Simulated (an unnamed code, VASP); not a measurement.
ScPd in VASP and in the unnamed code

The input INCAR:

```
SYSTEM = ScPd
PREC     = Accurate       ! precision mode
ENCUT    = 470            ! plane-wave cutoff, eV
EDIFF    = 1E-8           ! SCF threshold, eV
ISMEAR   = -1             ! smearing method
SIGMA    = 0.05           ! smearing width, eV
LREAL    = .FALSE.        ! projectors in reciprocal space
LASPH    = .TRUE.         ! aspherical terms in the spheres
NELM     = 120            ! most SCF steps
ALGO     = Normal         ! electronic algorithm
ISIF     = 2              ! what is computed and relaxed
LWAVE    = .FALSE.        ! write WAVECAR
LCHARG   = .FALSE.        ! write CHGCAR
GGA      = CA             ! functional
LEFG     = .TRUE.       
NBANDS   = 22             ! bands
GGA_COMPAT= .FALSE.
```

KPOINTS

```
regular mesh
0
G
  9 9 9
  0 0 0
```

POSCAR

```
ScPd
1.0
    3.2830000000      0.0000000000      0.0000000000
    0.0000000000      3.2830000000      0.0000000000
    0.0000000000      0.0000000000      3.2830000000
Sc Pd
1 1
Direct
    0.4100000000      0.4100000000      0.4100000000
    0.0900000000      0.0900000000      0.0900000000
```

Input for the unnamed code:

```yaml
crystal:
  lattice:
    - [3.283, 0.0, 0.0]
    - [0.0, 3.283, 0.0]
    - [0.0, 0.0, 3.283]
  atoms:
    - { symbol: Sc, position: [0.41, 0.41, 0.41] }
    - { symbol: Pd, position: [0.09, 0.09, 0.09] }
kpoints:
  mp_grid: { grid: [9, 9, 9] }
scf:
  occupations: { method: fermi_dirac, width: 0.05 }
hamiltonian:
  xc: lda
  pseudopotentials: { kind: paw }
output:
  forces: true
  stress: true
  eigenvalues: true
  efg: { contact_densities: true }
  populations: true
```

Change from the starting cell: shortest bond scaled by 0.64, PAW files.

Alike in both runs: task electric field gradients; functional LDA; k mesh 9 × 9 × 9; occupations fermi-dirac, width 0.05 eV; no spin polarisation.

```csv
,VASP,unnamed code
version,VASP 6.6.1,unnamed code
potentials or method,"VASP PAW LDA potentials, release 64 (Sc_sv, Pd_sv_GW)","PAW with the unnamed code's default frozen-core files, scalar-relativistic"
plane-wave cutoff (eV),470,420
valence electrons in the cell,29,29
```

VASP gave:

| Quantity | Value |
| --- | --- |
| rms of the force components (eV/Å) | 8.845 |
| size of Vzz on the site where it differs most (V/Å²) | 48.7 |

**Question.** What did the unnamed code give for the same quantities?

**Answer.** rms of the force components (eV/Å): 7.918; size of Vzz on the site where it differs most (V/Å²): 64.0.

LDA's correlation is that of Perdew and Zunger in VASP and of Perdew and Wang (1992) in the unnamed code. Atom by atom the forces differ by 0.927 eV/Å (rms over components).

Cost of the runs:

|  | VASP | unnamed code |
| --- | --- | --- |
| wall time | not given | 5.1 s |
| run on | 1 core | 1 thread |
| processor | AMD EPYC 9R45 (Zen 5) | Intel Xeon Platinum 8488C (Sapphire Rapids) |
| launch command | `mpirun -np 1 vasp_std > vasp.out` | `dft run input.yaml --threads 1 --pin off --max-ram 2048MiB --backend cpu --events-out ev --progress --plain --runs-dir out` |

Each run was timed once on a host shared with other jobs, which can slow it. A time includes anything else that the run computed. The unnamed code was a development build.
